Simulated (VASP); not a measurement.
# BaTiO3 (P4mm) in VASP: further runs, part 2 of 2

VASP 6.6.1.

### Step 3. Relaxation of shape and atoms at fixed volume, LDA (11.52 Å³/atom)

This run uses another cell than the first one, of 11.52 Å³/atom.

INCAR reads:

```
SYSTEM = BaTiO3
PREC = Accurate
ENCUT = 600
EDIFF = 1E-7
ISMEAR = 0
SIGMA = 0.02
LREAL = .FALSE.
LASPH = .TRUE.
NELM = 120
ALGO = Normal
ISIF = 4
LWAVE = .FALSE.
LCHARG = .FALSE.
IBRION = 2
NSW = 50
EDIFFG = -0.01
GGA_COMPAT = .FALSE.
NELMIN = 4
```

KPOINTS reads:

```
regular mesh
0
G
  8 8 8
  0 0 0
```

POSCAR reads:

```
BaTiO3
1.0
    3.8590201356      0.0000000000      0.0000000000
    0.0000000000      3.8590201356      0.0000000000
    0.0000000000      0.0000000000      3.8691004557
Ba Ti O
1 1 3
Direct
    0.5000000000      0.5000000000      0.5748825294
    0.0000000000      0.0000000000      0.0807610718
    0.0000000000      0.5000000000      0.0687196467
    0.5000000000      0.0000000000      0.0687196467
    0.0000000000      0.0000000000      0.5669140954
```

Potentials or basis: VASP PAW LDA potentials, release 64 (Ba_sv, Ti_sv, O).

Run with:

```bash
$ cat potpaw_LDA.64/Ba_sv/POTCAR potpaw_LDA.64/Ti_sv/POTCAR potpaw_LDA.64/O/POTCAR > POTCAR
$ mpirun -np 1 vasp_std > vasp.out
```

OUTCAR:

```text
SYSTEM = BaTiO3
   PREC = Accurate
   ENCUT = 600
   EDIFF = 1E-7
   ISMEAR = 0
   LREAL = .FALSE.
   LASPH = .TRUE.
   NELM = 120
   ISIF = 4
   IBRION = 2
   NSW = 50
   EDIFFG = -0.01
   NELMIN = 4

 ion  position               nearest neighbor table
   1  0.500  0.500  0.575-   3 2.72   4 2.72   4 2.72   3 2.72   5 2.73   5 2.73   5 2.73   5 2.73
                             3 2.75   4 2.75   3 2.75   4 2.75   2 3.33   2 3.33   2 3.33   2 3.33
   2  0.000  0.000  0.081-   5 1.88   4 1.93   3 1.93   3 1.93   4 1.93   5 1.99   1 3.33   1 3.33
                             1 3.33   1 3.33   1 3.36   1 3.36   1 3.36   1 3.36
   3  0.000  0.500  0.069-   2 1.93   2 1.93   1 2.72   1 2.72   1 2.75   1 2.75
   4  0.500  0.000  0.069-   2 1.93   2 1.93   1 2.72   1 2.72   1 2.75   1 2.75
   5  0.000  0.000  0.567-   2 1.88   2 1.99   1 2.73   1 2.73   1 2.73   1 2.73

  LATTYP: Found a simple tetragonal cell.
 ALAT       =     3.8590201356
 C/A-ratio  =     1.0026121450

  Lattice vectors:

 A1 = (   3.8590201356,   0.0000000000,   0.0000000000)
 A2 = (   0.0000000000,   3.8590201356,   0.0000000000)
 A3 = (   0.0000000000,   0.0000000000,   3.8691004557)

Analysis of symmetry for initial positions (statically):
=====================================================================
 Subroutine PRICEL returns:
 Original cell was already a primitive cell.

 Routine SETGRP: Setting up the symmetry group for a
 simple tetragonal supercell.

 Subroutine GETGRP returns: Found  8 space group operations
 (whereof  8 operations were pure point group operations)
 out of a pool of 16 trial point group operations.

The static configuration has the point symmetry C_4v.

Analysis of symmetry for dynamics (positions and initial velocities):
=====================================================================
 Subroutine PRICEL returns:
 Original cell was already a primitive cell.

 Routine SETGRP: Setting up the symmetry group for a
 simple tetragonal supercell.

 Subroutine GETGRP returns: Found  8 space group operations
 (whereof  8 operations were pure point group operations)
 out of a pool of 16 trial point group operations.

The dynamic configuration has the point symmetry C_4v.

 Subroutine INISYM returns: Found  8 space group operations
 (whereof  8 operations are pure point group operations),
 and found     1 'primitive' translations

----------------------------------------------------------------------------------------

                                     Primitive cell

  volume of cell :      57.6188

  direct lattice vectors                    reciprocal lattice vectors
     3.859020136  0.000000000  0.000000000     0.259133139  0.000000000  0.000000000
     0.000000000  3.859020136  0.000000000     0.000000000  0.259133139  0.000000000
     0.000000000  0.000000000  3.869100456     0.000000000  0.000000000  0.258458009

  length of vectors
     3.859020136  3.859020136  3.869100456     0.259133139  0.259133139  0.258458009

  position of ions in fractional coordinates (direct lattice)
     0.500000000  0.500000000  0.574882529
     0.000000000  0.000000000  0.080761072
     0.000000000  0.500000000  0.068719647
     0.500000000  0.000000000  0.068719647
     0.000000000  0.000000000  0.566914095

  ion indices of the primitive-cell ions
   primitive index   ion index
[... 59 lines left out ...]
   k-points           NKPTS =     75   k-points in BZ     NKDIM =     75   number of bands    NBANDS=     24
   number of dos      NEDOS =    301   number of ions     NIONS =      5
   total plane-waves  NPLWV =  32768
   dimension x,y,z NGX =    32 NGY =   32 NGZ =   32
   dimension x,y,z NGXF=    64 NGYF=   64 NGZF=   64
   ions per type =               1   1   3
   NGX,Y,Z   is equivalent  to a cutoff of  13.79, 13.79, 13.75 a.u.
   NGXF,Y,Z  is equivalent  to a cutoff of  27.57, 27.57, 27.50 a.u.
 SYSTEM =  BaTiO3
   PREC   = accura    normal or accurate (medium, high low for compatibility)
   ISTART =      0    job   : 0-new  1-cont  2-samecut
   ICHARG =      2    charge: 1-file 2-atom 10-const
   ISPIN  =      1    spin polarized calculation?
   LNONCOLLINEAR =      F non collinear calculations
   LSORBIT =      F    spin-orbit coupling
   LASPH  =      T    aspherical Exc in radial PAW
   ENCUT  =  600.0 eV  44.10 Ry    6.64 a.u.   7.71  7.71  7.73*2*pi/ulx,y,z
   NELM   =    120;   NELMIN=  4; NELMDL= -5     # of ELM steps
   EDIFF  = 0.1E-06   stopping-criterion for ELM
   LREAL  =      F    real-space projection
   EDIFFG = -.1E-01   stopping-criterion for IOM
   NSW    =     50    number of steps for IOM
   IBRION =      2    ionic relax: 0-MD 1-quasi-New 2-CG
   NFREE  =      1    steps in history (QN), initial steepest desc. (CG)
   ISIF   =      4    stress and relaxation
   ISYM   =      2    0-nonsym 1-usesym 2-fastsym
   POTIM  = 0.5000    time-step for ionic-motion
   TEBEG  =    0.0;   TEEND  =   0.0 temperature during run
   PSTRESS=    0.0 pullay stress
   NELECT =      40.0000    total number of electrons
   NUPDOWN=      -1.0000    fix difference up-down
   EMIN   =  10.00;   EMAX   =-10.00  energy-range for DOS
   EFERMI =   0.00;   METHOD = LEGACY
   ISMEAR =     0;   SIGMA  =   0.02  broadening in eV -4-tet -1-fermi 0-gaus
   EFERMI_NEDOS =   21; number of points for ismear=-14 and -15
   IALGO  =     38    algorithm
   IMIX   =      4    mixing-type and parameters
     AMIX     =   0.40;   BMIX     =  1.00
     AMIX_MAG =   1.60;   BMIX_MAG =  1.00
  volume/ion in A,a.u.               =      11.52        77.77
  Fermi-wavevector in a.u.,A,eV,Ry     =   1.449573  2.739296 28.589409  2.101262
  Thomas-Fermi vector in A             =   2.567284
   LORBIT       =      0    0 simple, 1 ext, 2 COOP (PROOUT), +10 PAW based schemes
   GGA     = CA    functional components
   LHFCALC =     F    Hartree Fock is set to
   AEXX    =    0.0000 exact exchange contribution
   IVDW    =     0    specifies the selected vdW correction
   LEPSILON=     F    determine dielectric tensor
   LRPA    =     F    only Hartree local field effects (RPA)
 conjugate gradient relaxation of ions
 non-spin polarized calculation
 Gauss-broadening in eV      SIGMA  =   0.02
  energy-cutoff  :      600.00
  volume of cell :       57.62
 maximum number of plane-waves:      1948
 NGX is ok and might be reduce to    32

--------------------------------------- Ionic step        1  -------------------------------------------

 number of electron      40.0000005 magnetization

 Free energy of the ion-electron system (eV)
  ---------------------------------------------------
  ext. energy  EPLUGINS =         0.00000000
  ---------------------------------------------------
  free energy    TOTEN  =       -43.97185948 eV

  energy without entropy =      -43.97185948  energy(sigma->0) =      -43.97185948

------------------------ aborting loop because EDIFF is reached ----------------------------------------

  FORCE on cell =-STRESS in cart. coord.  units (eV):
  Direction    XX          YY          ZZ          XY          YZ          ZX
  --------------------------------------------------------------------------------------
  -------------------------------------------------------------------------------------
  Total        5.5723102      5.5723102      5.5164992      0.0000000      0.0000000      0.0000000
  in kB      154.9465010    154.9465010    153.3945926      0.0000000      0.0000000      0.0000000
  external PRESSURE =     154.4291982 kB  Pullay stress =       0.0000000 kB
[... 260 lines left out ...]
--------------------------------------- Ionic step        8  -------------------------------------------

 number of electron      40.0000001 magnetization

 Free energy of the ion-electron system (eV)
  ---------------------------------------------------
  ext. energy  EPLUGINS =         0.00000000
  ---------------------------------------------------
  free energy    TOTEN  =       -43.97501762 eV

  energy without entropy =      -43.97501762  energy(sigma->0) =      -43.97501762

 E-fermi :   4.5885     XC(G=0): -12.2921

 val. band max:        4.4039107432   @ k =   0.5000   0.5000   0.5000
 cond. band min:       6.2526291688   @ k =   0.0000   0.0000   0.0000
 fundamental gap:      1.8487184256
 Fermi energy:         4.5885158872

 k-point     1 :       0.0000    0.0000    0.0000
  band No.  band energies     occupation
      1     -51.0249      2.00000
      2     -27.7120      2.00000
      3     -27.7120      2.00000
      4     -27.7119      2.00000
      5     -20.0721      2.00000
      6     -12.3913      2.00000
[... 637 lines left out ...]
     23       8.4539      0.00000
     24       9.8618      0.00000

 [... further k-points ...]

------------------------ aborting loop because EDIFF is reached ----------------------------------------

  FORCE on cell =-STRESS in cart. coord.  units (eV):
  Direction    XX          YY          ZZ          XY          YZ          ZX
  --------------------------------------------------------------------------------------
  -------------------------------------------------------------------------------------
  Total        5.4712342      5.4712342      5.4684409      0.0000000      0.0000000      0.0000000
  in kB      152.1359297    152.1359297    152.0582583      0.0000000      0.0000000      0.0000000
  external PRESSURE =     152.1100392 kB  Pullay stress =       0.0000000 kB
[... 20 lines left out ...]
  FREE ENERGIE OF THE ION-ELECTRON SYSTEM (eV)
  ---------------------------------------------------
  free  energy   TOTEN  =       -43.9750176150 eV

  energy  without entropy=      -43.9750176150  energy(sigma->0) =      -43.97501762

 reached required accuracy - stopping structural energy minimisation
```

CONTCAR:

```text
BaTiO3
   1.00000000000000
     3.8622992491737547    0.0000000000000000    0.0000000000000000
     0.0000000000000000    3.8622992491737547   -0.0000000000000000
     0.0000000000000000    0.0000000000000000    3.8625334689161175
  Ba              Ti              O
     1     1     3
Direct
     0.5000000000000000    0.5000000000000000    0.5719858277189738
     0.0000000000000000    0.0000000000000000    0.0719594922819487
     0.0000000000000000    0.5000000000000000    0.0719681161557604
     0.5000000000000000    0.0000000000000000    0.0719681161557604
     0.0000000000000000    0.0000000000000000    0.5721154376875628

  0.00000000E+00  0.00000000E+00  0.00000000E+00
  0.00000000E+00  0.00000000E+00  0.00000000E+00
  0.00000000E+00  0.00000000E+00  0.00000000E+00
  0.00000000E+00  0.00000000E+00  0.00000000E+00
  0.00000000E+00  0.00000000E+00  0.00000000E+00
```

Wall time 12 min (1 thread of Oxide Virtual Turin-like, shared host); peak memory 0.23 GiB.

What came out:

- Free energy: -43.9750 eV
- Energy gained by relaxing: 0.6 meV/atom
- Ionic steps: 8
- Pressure after relaxing: 15.2 GPa
- Largest force after relaxing: 0.007 eV/Å
- Band gap on the k mesh: 1.85 eV (least direct gap 1.86 eV)

Forces on the atoms (eV/Å):
```
Ba   0.000  0.000  0.000
Ti   0.000  0.000  0.001
O    0.000  0.000  0.003
O    0.000  0.000  0.003
O    0.000  0.000 -0.007
```

The path:
| step | energy change (eV) | largest force (eV/Å) | pressure (GPa) | volume (Å³) |
| --- | --- | --- | --- | --- |
| 1 | 0.0000 | 0.1430 | 15.44 | 57.62 |
| 2 | -0.0012 | 0.0795 | 15.33 | 57.62 |
| 3 | -0.0017 | 0.0694 | 15.26 | 57.62 |
| 4 | -0.0025 | 0.0459 | 15.23 | 57.62 |
| 5 | -0.0029 | 0.0191 | 15.22 | 57.62 |
| 6 | -0.0031 | 0.0211 | 15.21 | 57.62 |
| 7 | -0.0031 | 0.0148 | 15.21 | 57.62 |
| 8 | -0.0032 | 0.0070 | 15.21 | 57.62 |

Final structure:
```xyz
5
Lattice="3.8623 0.0000 0.0000 0.0000 3.8623 0.0000 0.0000 0.0000 3.8625" Properties=species:S:1:pos:R:3 pbc="T T T"
Ba    1.9312    1.9312    2.2093
Ti    0.0000    0.0000    0.2779
O     0.0000    1.9312    0.2780
O     1.9312    0.0000    0.2780
O     0.0000    0.0000    2.2098
```

Levels at points of the mesh, in eV from the valence-band top:
| k point | band 18 | band 19 | band 20 | band 21 | band 22 | band 23 |
| --- | --- | --- | --- | --- | --- | --- |
| (0.00, 0.00, 0.00) | -0.02 | -0.02 | -0.02 | 1.85 | 1.85 | 1.85 |
| (0.50, 0.00, 0.00) | -1.97 | -0.69 | -0.69 | 2.07 | 4.01 | 4.01 |
| (0.50, 0.50, 0.00) | -0.77 | -0.77 | -0.11 | 4.03 | 4.03 | 4.47 |
| (0.00, 0.00, 0.50) | -1.97 | -0.69 | -0.69 | 2.07 | 4.01 | 4.01 |
| (0.50, 0.00, 0.50) | -0.77 | -0.77 | -0.11 | 4.03 | 4.03 | 4.47 |
| (0.50, 0.50, 0.50) | 0.00 | 0.00 | 0.00 | 4.84 | 4.84 | 4.84 |

Caveat: spin-orbit coupling is left out, which moves the levels of the heavy elements. A k mesh can miss the band edges.

### Step 4. Relaxation of shape and atoms at fixed volume, LDA (11.89 Å³/atom)

This run uses another cell than the first one, of 11.89 Å³/atom.

INCAR reads:

```
PREC = Accurate
ENCUT = 600
EDIFF = 1E-7
ISMEAR = 0
SIGMA = 0.02
LREAL = F
LASPH = T
NELM = 120
ALGO = Normal
ISIF = 4
LWAVE = F
LCHARG = F
GGA = CA
IBRION = 2
NSW = 50
EDIFFG = -0.01
GGA_COMPAT = F
NELMIN = 4
```

KPOINTS reads:

```
regular mesh
0
Gamma
  8 8 8
```

POSCAR reads:

```
BaTiO3
1.0
    3.8873246803      0.0000000000      0.0000000000
    0.0000000000      3.8873246803      0.0000000000
    0.0000000000      0.0000000000      3.9346521551
Ba Ti O
1 1 3
Direct
    0.5000000000      0.5000000000      0.5795400253
    0.0000000000      0.0000000000      0.0917368391
    0.0000000000      0.5000000000      0.0651316489
    0.5000000000      0.0000000000      0.0651316489
    0.0000000000      0.0000000000      0.5584568279
```

Potentials or basis: VASP PAW LDA potentials, release 64 (Ba_sv, Ti_sv, O).

Run with:

```bash
$ cat potpaw_LDA.64/Ba_sv/POTCAR potpaw_LDA.64/Ti_sv/POTCAR potpaw_LDA.64/O/POTCAR > POTCAR
$ mpirun -np 1 vasp_std > vasp.out
```

OUTCAR:

```text
PREC = Accurate
   ENCUT = 600
   EDIFF = 1E-7
   ISMEAR = 0
   LREAL = F
   LASPH = T
   NELM = 120
   ISIF = 4
   GGA = CA
   IBRION = 2
   NSW = 50
   EDIFFG = -0.01
   NELMIN = 4

 ion  position               nearest neighbor table
   1  0.500  0.500  0.580-   3 2.73   4 2.73   4 2.73   3 2.73   5 2.75   5 2.75   5 2.75   5 2.75
                             3 2.81   4 2.81   3 2.81   4 2.81   2 3.35   2 3.35   2 3.35   2 3.35
   2  0.000  0.000  0.092-   5 1.84   4 1.95   3 1.95   3 1.95   4 1.95   5 2.10   1 3.35   1 3.35
                             1 3.35   1 3.35   1 3.41   1 3.41   1 3.41   1 3.41
   3  0.000  0.500  0.065-   2 1.95   2 1.95   1 2.73   1 2.73   1 2.81   1 2.81
   4  0.500  0.000  0.065-   2 1.95   2 1.95   1 2.73   1 2.73   1 2.81   1 2.81
   5  0.000  0.000  0.558-   2 1.84   2 2.10   1 2.75   1 2.75   1 2.75   1 2.75

  LATTYP: Found a simple tetragonal cell.
 ALAT       =     3.8873246803
[... 394 lines left out ...]

  energy without entropy =      -44.10875141  energy(sigma->0) =      -44.10875141

 E-fermi :   4.3156     XC(G=0): -12.1273

 val. band max:        4.1369248766   @ k =   0.5000   0.5000   0.5000
 cond. band min:       5.9328128084   @ k =   0.0000   0.0000   0.0000
 fundamental gap:      1.7958879318
 Fermi energy:         4.3156492315

 k-point     1 :       0.0000    0.0000    0.0000
  band No.  band energies     occupation
      1     -51.4263      2.00000
      2     -28.0916      2.00000
      3     -28.0897      2.00000
      4     -28.0897      2.00000
      5     -20.3817      2.00000
      6     -12.6041      2.00000
[... 637 lines left out ...]
     23       8.0170      0.00000
     24       9.3323      0.00000

 [... further k-points ...]

------------------------ aborting loop because EDIFF is reached ----------------------------------------

  FORCE on cell =-STRESS in cart. coord.  units (eV):
  Direction    XX          YY          ZZ          XY          YZ          ZX
  --------------------------------------------------------------------------------------
  -------------------------------------------------------------------------------------
  Total        2.8043785      2.8043785      2.8413397      0.0000000      0.0000000      0.0000000
  in kB       75.5682281     75.5682281     76.5642022      0.0000000      0.0000000      0.0000000
  external PRESSURE =      75.9002195 kB  Pullay stress =       0.0000000 kB
[... 20 lines left out ...]
  FREE ENERGIE OF THE ION-ELECTRON SYSTEM (eV)
  ---------------------------------------------------
  free  energy   TOTEN  =       -44.1087514057 eV

  energy  without entropy=      -44.1087514057  energy(sigma->0) =      -44.10875141

 reached required accuracy - stopping structural energy minimisation
```

Wall time 15 min (1 thread of Oxide Virtual Turin-like, shared host); peak memory 0.23 GiB.

Results:

```
Free energy                  : -44.1088 eV
Energy gained by relaxing    : 2.3 meV/atom
Ionic steps                  : 12
Pressure after relaxing      : 7.6 GPa
Largest force after relaxing : 0.006 eV/Å
Band gap on the k mesh       : 1.80 eV (least direct gap 1.86 eV)
```

Forces in eV/Å, atoms in the order of the input:
```
Ba   0.000  0.000 -0.006
Ti   0.000  0.000 -0.006
O    0.000  0.000  0.004
O    0.000  0.000  0.004
O    0.000  0.000  0.003
```

The path:
| step | energy change (eV) | largest force (eV/Å) | pressure (GPa) | volume (Å³) |
| --- | --- | --- | --- | --- |
| 1 | 0.0000 | 0.3194 | 8.81 | 59.46 |
| 2 | -0.0052 | 0.1014 | 8.31 | 59.46 |
| 3 | -0.0059 | 0.0862 | 8.08 | 59.46 |
| 4 | -0.0092 | 0.0725 | 7.90 | 59.46 |
| 5 | -0.0099 | 0.0660 | 7.80 | 59.46 |
| 6 | -0.0109 | 0.0421 | 7.73 | 59.46 |
| 7 | -0.0112 | 0.0571 | 7.69 | 59.46 |
| 8 | -0.0114 | 0.0167 | 7.63 | 59.46 |
| 9 | -0.0114 | 0.0110 | 7.62 | 59.46 |
| 10 | -0.0115 | 0.0125 | 7.60 | 59.46 |
| 11 | -0.0115 | 0.0137 | 7.59 | 59.46 |
| 12 | -0.0116 | 0.0064 | 7.59 | 59.46 |

Final structure:
```cif
data_structure
_symmetry_space_group_name_H-M 'P 1'
_symmetry_Int_Tables_number 1
_cell_length_a 3.9031
_cell_length_b 3.9031
_cell_length_c 3.9030
_cell_angle_alpha 90.000
_cell_angle_beta 90.000
_cell_angle_gamma 90.000
_cell_volume 59.46
loop_
_atom_site_label
_atom_site_type_symbol
_atom_site_fract_x
_atom_site_fract_y
_atom_site_fract_z
_atom_site_occupancy
Ba1 Ba 0.50000 0.50000 0.57321 1
Ti1 Ti 0.00000 0.00000 0.07580 1
O1 O 0.00000 0.50000 0.07055 1
O2 O 0.50000 0.00000 0.07055 1
O3 O 0.00000 0.00000 0.56989 1
```

Levels at points of the mesh, in eV from the valence-band top:
```
           k point  band 18  band 19  band 20  band 21  band 22  band 23
(0.00, 0.00, 0.00)    -0.07    -0.07    -0.06     1.80     1.81     1.81
(0.50, 0.00, 0.00)    -1.93    -0.72    -0.71     2.01     3.85     3.85
(0.50, 0.50, 0.00)    -0.81    -0.81    -0.10     3.86     3.86     4.30
(0.00, 0.00, 0.50)    -1.95    -0.71    -0.71     2.00     3.85     3.85
(0.50, 0.00, 0.50)    -0.81    -0.81    -0.11     3.86     3.86     4.30
(0.50, 0.50, 0.50)     0.00     0.00     0.00     4.63     4.63     4.63
```

Caveat: spin-orbit coupling is left out, which moves the levels of the heavy elements. A k mesh can miss the band edges.

### Step 5. Overview

| cell | gap on the mesh (eV) | pressure (GPa) | largest force (eV/Å) |
| --- | --- | --- | --- |
| relaxed from a = 3.821, b = 3.821, c = 3.820 Å, 5 atoms, atomic positions A | 1.87 | 24.3 | 0.01 |
| relaxed from a = 3.859, b = 3.859, c = 3.869 Å, 5 atoms, atomic positions B | 1.85 | 15.2 | 0.01 |
| relaxed from a = 3.887, b = 3.887, c = 3.935 Å, 5 atoms, atomic positions C | 1.80 | 7.6 | 0.01 |

Alike in all rows: task relaxation of shape and atoms at fixed volume; level LDA; potentials or basis VASP PAW LDA potentials, release 64 (Ba_sv, Ti_sv, O); no spin polarisation; k mesh 8 × 8 × 8; cutoff (eV) 600; smearing gaussian 0.02 eV.

Caveats: spin-orbit coupling is left out, which moves the levels of the heavy elements; the relaxation stopped at its first step, so nothing moved (at least some runs).

Absolute energies hang on the potentials; compare differences alone.
